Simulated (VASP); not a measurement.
# SiMo3 (Pm-3n) in VASP: further runs

SiMo3 is run at these levels: r2SCAN; tasks: single point.

Everything below comes from runs of VASP 6.6.1. Logs are shortened: lines on timing, memory, paths and dates and some standing lists are left out, and cuts for length are marked.

## Step 1: The cell of the first run

Symmetry: Pm-3n, No. 223, cubic system. Conventional cell: a = 4.851 Å, b = 4.851 Å, c = 4.851 Å, α = 90.00°, β = 90.00°, γ = 90.00°. Si (site symmetry m-3) has 12 Mo at 2.71 Å within 3.6 Å. Within 3.2 Å of Mo (site symmetry -4m2) lie 10 Mo at 2.43 to 2.97 Å and 4 Si at 2.71 Å.

## Step 2: Single point, r2SCAN

The input, POSCAR:

```
SiMo3
1.0
    4.8513311800      0.0000000000      0.0000000000
    0.0000000000      4.8513311800      0.0000000000
    0.0000000000      0.0000000000      4.8513311800
Si Mo
2 6
Direct
    0.0000000000      0.0000000000      0.0000000000
    0.5000000000      0.5000000000      0.5000000000
    0.2500000000      0.0000000000      0.5000000000
    0.5000000000      0.7500000000      0.0000000000
    0.7500000000      0.0000000000      0.5000000000
    0.5000000000      0.2500000000      0.0000000000
    0.0000000000      0.5000000000      0.7500000000
    0.0000000000      0.5000000000      0.2500000000
```

The input, INCAR.step1:

```
ALGO     = Normal         # electronic algorithm
EDIFF    = 1E-4           # SCF threshold, eV
ENCUT    = 520            # plane-wave cutoff, eV
GGA      = PE             # functional
ISMEAR   = -1             # smearing method
LASPH    = True           # aspherical terms in the spheres
LCHARG   = False          # write CHGCAR
LREAL    = False          # projectors in reciprocal space
LWAVE    = True           # write WAVECAR
NBANDS   = 56             # bands
NELM     = 80             # most SCF steps
PREC     = Accurate       # precision mode
SIGMA    = 0.1            # smearing width, eV
```

The input, INCAR.step2:

```
ALGO     = Normal         # electronic algorithm
EDIFF    = 1E-6           # SCF threshold, eV
ENCUT    = 520            # plane-wave cutoff, eV
ISIF     = 2              # what is computed and relaxed
ISMEAR   = -1             # smearing method
ISTART   = 1            
LASPH    = True           # aspherical terms in the spheres
LCHARG   = True           # write CHGCAR
LELF     = True           # ELF
LMIXTAU  = True         
LREAL    = False          # projectors in reciprocal space
LVHAR    = True         
LWAVE    = False          # write WAVECAR
METAGGA  = R2SCAN         # meta-GGA
NBANDS   = 56             # bands
NELM     = 80             # most SCF steps
PREC     = Accurate       # precision mode
SIGMA    = 0.1            # smearing width, eV
```

The input, KPOINTS:

```
k-points
0
Gamma
  7 7 7
```

Potentials or basis: VASP PAW PBE potentials, release 64 (Si, Mo_sv).

Launch:

```
$ cat potpaw_PBE.64/Si/POTCAR potpaw_PBE.64/Mo_sv/POTCAR > POTCAR
$ cp INCAR.step1 INCAR
$ mpirun -np 1 vasp_std > vasp.out
$ cp INCAR.step2 INCAR
$ mpirun -np 1 vasp_std > vasp.out
```

OUTCAR:

```text
EDIFF = 1E-6
   ENCUT = 520
   ISIF = 2
   ISMEAR = -1
   ISTART = 1
   LASPH = True
   LREAL = False
   METAGGA = R2SCAN
   NELM = 80
   PREC = Accurate

 ion  position               nearest neighbor table
   1  0.000  0.000  0.000-   3 2.71   4 2.71   5 2.71   6 2.71   7 2.71   8 2.71   3 2.71   5 2.71
                             7 2.71   8 2.71   4 2.71   6 2.71
   2  0.500  0.500  0.500-   3 2.71   4 2.71   5 2.71   6 2.71   7 2.71   8 2.71   4 2.71   6 2.71
                             3 2.71   5 2.71   7 2.71   8 2.71
   3  0.250  0.000  0.500-   5 2.43   5 2.43   1 2.71   1 2.71   2 2.71   2 2.71   8 2.97   4 2.97
                             4 2.97   6 2.97   6 2.97   7 2.97   8 2.97   7 2.97
   4  0.500  0.750  0.000-   6 2.43   6 2.43   1 2.71   2 2.71   2 2.71   1 2.71   8 2.97   5 2.97
                             3 2.97   5 2.97   3 2.97   7 2.97   7 2.97   8 2.97
   5  0.750  0.000  0.500-   3 2.43   3 2.43   1 2.71   1 2.71   2 2.71   2 2.71   8 2.97   4 2.97
                             4 2.97   6 2.97   6 2.97   7 2.97   8 2.97   7 2.97
   6  0.500  0.250  0.000-   4 2.43   4 2.43   1 2.71   2 2.71   2 2.71   1 2.71   8 2.97   3 2.97
                             3 2.97   5 2.97   5 2.97   7 2.97   7 2.97   8 2.97
   7  0.000  0.500  0.750-   8 2.43   8 2.43   1 2.71   2 2.71   1 2.71   2 2.71   3 2.97   4 2.97
                             5 2.97   3 2.97   5 2.97   6 2.97   4 2.97   6 2.97
   8  0.000  0.500  0.250-   7 2.43   7 2.43   1 2.71   2 2.71   1 2.71   2 2.71   3 2.97   4 2.97
                             5 2.97   3 2.97   5 2.97   6 2.97   4 2.97   6 2.97

  LATTYP: Found a simple cubic cell.
 ALAT       =     4.8513311800

  Lattice vectors:

 A1 = (   4.8513311800,   0.0000000000,   0.0000000000)
 A2 = (   0.0000000000,   4.8513311800,   0.0000000000)
 A3 = (   0.0000000000,   0.0000000000,   4.8513311800)

Analysis of symmetry for initial positions (statically):
=====================================================================
 Subroutine PRICEL returns:
 Original cell was already a primitive cell.

 Routine SETGRP: Setting up the symmetry group for a
 simple cubic supercell.

 Subroutine GETGRP returns: Found 48 space group operations
 (whereof 24 operations were pure point group operations)
 out of a pool of 48 trial point group operations.

The static configuration has the point symmetry T_h .
 The point group associated with its full space group is O_h .

Analysis of symmetry for dynamics (positions and initial velocities):
=====================================================================
 Subroutine PRICEL returns:
 Original cell was already a primitive cell.

 Routine SETGRP: Setting up the symmetry group for a
 simple cubic supercell.

 Subroutine GETGRP returns: Found 48 space group operations
 (whereof 24 operations were pure point group operations)
 out of a pool of 48 trial point group operations.

The dynamic configuration has the point symmetry T_h .
 The point group associated with its full space group is O_h .

 Subroutine INISYM returns: Found 48 space group operations
 (whereof 24 operations are pure point group operations),
 and found     1 'primitive' translations

----------------------------------------------------------------------------------------

                                     Primitive cell

  volume of cell :     114.1781

  direct lattice vectors                    reciprocal lattice vectors
     4.851331180  0.000000000  0.000000000     0.206128991  0.000000000  0.000000000
     0.000000000  4.851331180  0.000000000     0.000000000  0.206128991  0.000000000
     0.000000000  0.000000000  4.851331180     0.000000000  0.000000000  0.206128991

  length of vectors
     4.851331180  4.851331180  4.851331180     0.206128991  0.206128991  0.206128991

  position of ions in fractional coordinates (direct lattice)
     0.000000000  0.000000000  0.000000000
     0.500000000  0.500000000  0.500000000
     0.250000000  0.000000000  0.500000000
     0.500000000  0.750000000  0.000000000
     0.750000000  0.000000000  0.500000000
     0.500000000  0.250000000  0.000000000
     0.000000000  0.500000000  0.750000000
     0.000000000  0.500000000  0.250000000

  ion indices of the primitive-cell ions
   primitive index   ion index
                 1           1
                 2           2
                 3           3
                 4           4
                 5           5
                 6           6
                 7           7
                 8           8

----------------------------------------------------------------------------------------

 KPOINTS: k-points

Automatic generation of k-mesh.
 Grid dimensions read from file:
 generate k-points for:    7    7    7

 Generating k-lattice:

  Cartesian coordinates                     Fractional coordinates (reciprocal lattice)
     0.029446999  0.000000000  0.000000000     0.142857143  0.000000000  0.000000000
     0.000000000  0.029446999  0.000000000     0.000000000  0.142857143  0.000000000
     0.000000000  0.000000000  0.029446999     0.000000000  0.000000000  0.142857143

  Length of vectors
     0.029446999  0.029446999  0.029446999

  Shift w.r.t. Gamma in fractional coordinates (k-lattice)
     0.000000000  0.000000000  0.000000000

 Subroutine IBZKPT returns following result:
 ===========================================

 Found     20 irreducible k-points:

 Following reciprocal coordinates:
            Coordinates               Weight
  0.000000  0.000000  0.000000      1.000000
  0.142857  0.000000  0.000000      6.000000
  0.285714  0.000000  0.000000      6.000000
  0.428571  0.000000  0.000000      6.000000
  0.142857  0.142857  0.000000     12.000000
  0.285714  0.142857  0.000000     24.000000
[... 12 lines left out ...]
  0.428571  0.428571  0.285714     24.000000
  0.428571  0.428571  0.428571      8.000000
   k-points           NKPTS =     20   k-points in BZ     NKDIM =     20   number of bands    NBANDS=     56
   number of dos      NEDOS =    301   number of ions     NIONS =      8
   total plane-waves  NPLWV =  46656
   dimension x,y,z NGX =    36 NGY =   36 NGZ =   36
   dimension x,y,z NGXF=    72 NGYF=   72 NGZF=   72
   ions per type =               2   6
   NGX,Y,Z   is equivalent  to a cutoff of  12.34, 12.34, 12.34 a.u.
   NGXF,Y,Z  is equivalent  to a cutoff of  24.67, 24.67, 24.67 a.u.
 SYSTEM =  unknown system
   PREC   = accura    normal or accurate (medium, high low for compatibility)
   ISTART =      1    job   : 0-new  1-cont  2-samecut
   ICHARG =      0    charge: 1-file 2-atom 10-const
   ISPIN  =      1    spin polarized calculation?
   LNONCOLLINEAR =      F non collinear calculations
   LSORBIT =      F    spin-orbit coupling
   LASPH  =      T    aspherical Exc in radial PAW
   ENCUT  =  520.0 eV  38.22 Ry    6.18 a.u.   9.02  9.02  9.02*2*pi/ulx,y,z
   NELM   =     80;   NELMIN=  2; NELMDL=  0     # of ELM steps
   EDIFF  = 0.1E-05   stopping-criterion for ELM
   LREAL  =      F    real-space projection
   EDIFFG = 0.1E-04   stopping-criterion for IOM
   NSW    =      0    number of steps for IOM
   IBRION =     -1    ionic relax: 0-MD 1-quasi-New 2-CG
   NFREE  =      0    steps in history (QN), initial steepest desc. (CG)
   ISIF   =      2    stress and relaxation
   ISYM   =      2    0-nonsym 1-usesym 2-fastsym
   POTIM  = 0.5000    time-step for ionic-motion
   TEBEG  =    0.0;   TEEND  =   0.0 temperature during run
   PSTRESS=    0.0 pullay stress
   NELECT =      92.0000    total number of electrons
   NUPDOWN=      -1.0000    fix difference up-down
   EMIN   =  10.00;   EMAX   =-10.00  energy-range for DOS
   EFERMI =   0.00;   METHOD = LEGACY
   ISMEAR =    -1;   SIGMA  =   0.10  broadening in eV -4-tet -1-fermi 0-gaus
   EFERMI_NEDOS =   21; number of points for ismear=-14 and -15
   IALGO  =     38    algorithm
   IMIX   =      4    mixing-type and parameters
     AMIX     =   0.40;   BMIX     =  1.00
     AMIX_MAG =   1.60;   BMIX_MAG =  1.00
  volume/ion in A,a.u.               =      14.27        96.31
  Fermi-wavevector in a.u.,A,eV,Ry     =   1.523386  2.878781 31.575091  2.320704
  Thomas-Fermi vector in A             =   2.631836
   LORBIT       =      0    0 simple, 1 ext, 2 COOP (PROOUT), +10 PAW based schemes
   METAGGA = R2SCAN    functional components
   LHFCALC =     F    Hartree Fock is set to
   AEXX    =    0.0000 exact exchange contribution
   IVDW    =     0    specifies the selected vdW correction
   LEPSILON=     F    determine dielectric tensor
   LRPA    =     F    only Hartree local field effects (RPA)
 non-spin polarized calculation
  energy-cutoff  :      520.00
  volume of cell :      114.18
 maximum number of plane-waves:      3092
   NGX = 19   NGY = 19   NGZ = 19

 number of electron      92.0000005 magnetization

 Free energy of the ion-electron system (eV)
  ---------------------------------------------------
  ext. energy  EPLUGINS =         0.00000000
  ---------------------------------------------------
  free energy    TOTEN  =      -176.62172199 eV

  energy without entropy =     -176.51263090  energy(sigma->0) =     -176.56717645

 E-fermi :  13.1438     XC(G=0): -14.4031

 val. band max:       13.1338284857   @ k =   0.4286   0.2857   0.1429
 cond. band min:      13.1526679046   @ k =   0.4286   0.1429   0.1429
 fundamental gap:      0.0188394189
 Fermi energy:        13.1438033429

 k-point     1 :       0.0000    0.0000    0.0000
  band No.  band energies     occupation
      1     -50.1327      2.00000
      2     -49.9900      2.00000
      3     -49.9900      2.00000
      4     -49.6005      2.00000
      5     -49.6005      2.00000
      6     -49.6005      2.00000
[... 48 lines left out ...]
     55      16.1136      0.00000
     56      16.1137      0.00000

 k-point     2 :       0.1429    0.0000    0.0000
  band No.  band energies     occupation
      1     -50.1216      2.00000
      2     -49.9954      2.00000
      3     -49.9757      2.00000
      4     -49.6224      2.00000
      5     -49.6005      2.00000
      6     -49.6005      2.00000
[... 1055 lines left out ...]
  band No.  band energies     occupation
      1     -49.8857      2.00000
      2     -49.8668      2.00000
      3     -49.8668      2.00000
      4     -49.7785      2.00000
      5     -49.7785      2.00000
      6     -49.7667      2.00000
[... 48 lines left out ...]
     55      14.9420      0.00000
     56      15.3205      0.00000

------------------------ aborting loop because EDIFF is reached ----------------------------------------

  FORCE on cell =-STRESS in cart. coord.  units (eV):
  Direction    XX          YY          ZZ          XY          YZ          ZX
  --------------------------------------------------------------------------------------
  -------------------------------------------------------------------------------------
  Total        4.6837807      4.6837807      4.6837807      0.0000000      0.0000000      0.0000000
  in kB       65.7240569     65.7240569     65.7240569      0.0000000      0.0000000      0.0000000
  external PRESSURE =      65.7240569 kB  Pullay stress =       0.0000000 kB

 VOLUME and BASIS-vectors are now :
 -----------------------------------------------------------------------------
  energy-cutoff  :      520.00
  volume of cell :      114.18
      direct lattice vectors                 reciprocal lattice vectors
     4.851331180  0.000000000  0.000000000     0.206128991  0.000000000  0.000000000
     0.000000000  4.851331180  0.000000000     0.000000000  0.206128991  0.000000000
     0.000000000  0.000000000  4.851331180     0.000000000  0.000000000  0.206128991

 POSITION                                       TOTAL-FORCE (eV/Angst)
 -----------------------------------------------------------------------------------
      0.00000      0.00000      0.00000        -0.000000     -0.000000      0.000000
      2.42567      2.42567      2.42567        -0.000000     -0.000000      0.000000
      1.21283      0.00000      2.42567         0.000000      0.000000      0.000000
      2.42567      3.63850      0.00000        -0.000000      0.000000     -0.000000
      3.63850      0.00000      2.42567        -0.000000      0.000000     -0.000000
      2.42567      1.21283      0.00000         0.000000     -0.000000      0.000000
      0.00000      2.42567      3.63850        -0.000000      0.000000      0.000000
      0.00000      2.42567      1.21283        -0.000000     -0.000000     -0.000000
 -----------------------------------------------------------------------------------
    total drift:                                0.000000      0.000000     -0.000000

  FREE ENERGIE OF THE ION-ELECTRON SYSTEM (eV)
  ---------------------------------------------------
  free  energy   TOTEN  =      -176.6217219926 eV

  energy  without entropy=     -176.5126309001  energy(sigma->0) =     -176.56717645
```

Wall time 3.4 min (1 thread of Intel Xeon 6975P-C (Granite Rapids), shared host); peak memory 0.26 GiB.

Results:

* Free energy: -176.6217 eV
* Pressure: 6.6 GPa
* Band gap on the k mesh: zero (bands 46 and 47 overlap by 2.18 eV)

Caveat: the cell stands under pressure; the PAW data sets were made with another functional, which shifts forces and pressure a little.

(Part 1 of 3 ends here.)

The gap in the log of VASP goes by the Fermi energy; the results here count the filled bands.